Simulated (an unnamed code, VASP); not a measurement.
**KBaI3 in VASP and in the unnamed code**

```
CELL_PARAMETERS angstrom
6.71919 0.00000 0.00000
0.00000 6.71919 0.00000
0.00000 0.00000 6.68559
ATOMIC_POSITIONS crystal
K 0.00000 0.00000 0.00000
Ba 0.50000 0.50000 0.50000
I 0.50000 0.50000 0.00000
I 0.50000 0.00000 0.50000
I 0.00000 0.50000 0.50000
```

Change from the starting cell: uniaxial_z strain -0.5%.

Alike in both runs: task single point; functional HSE06; k mesh 2 × 2 × 2; no spin polarisation.

```csv
,VASP,unnamed code
version,VASP 6.6.1,unnamed code
potentials or method,"VASP PAW PBE potentials, release 64 (K_sv, Ba_sv, I)","plane waves, PAW"
plane-wave cutoff (eV),400,420
occupations,"gaussian, width 0.01 eV",fixed
valence electrons in the cell,40,70
```

```csv
,VASP,unnamed code,unnamed code less VASP
gap on the k mesh at the Fermi level (eV),4.02,4.02,-0.002
pressure (GPa),0.4,0.3,-0.13
"traceless stress, the component that is largest in VASP (GPa)",0.10,0.10,-0.005
```

VASP's potentials hold 40 valence electrons a cell and the unnamed code's 70, so a difference there can come from the potentials and not from the codes. The unnamed code's warnings: stress exchange threshold loose, stress scf threshold loose.

The k mesh is coarse, so the values compare programs but aren't converged. Neither program's run includes spin-orbit coupling.

How long it took:

- unnamed code: 5.2 min of wall time on 2 threads (processor not recorded), started by `dft run input.yaml --threads 2 --pin off --max-ram 2211MiB --backend cpu --events-out ev --progress --plain --runs-dir out`.

Each run was timed once on a host shared with other jobs, which can slow it. A run may also have computed things that aren't shown. The unnamed code was a development build.
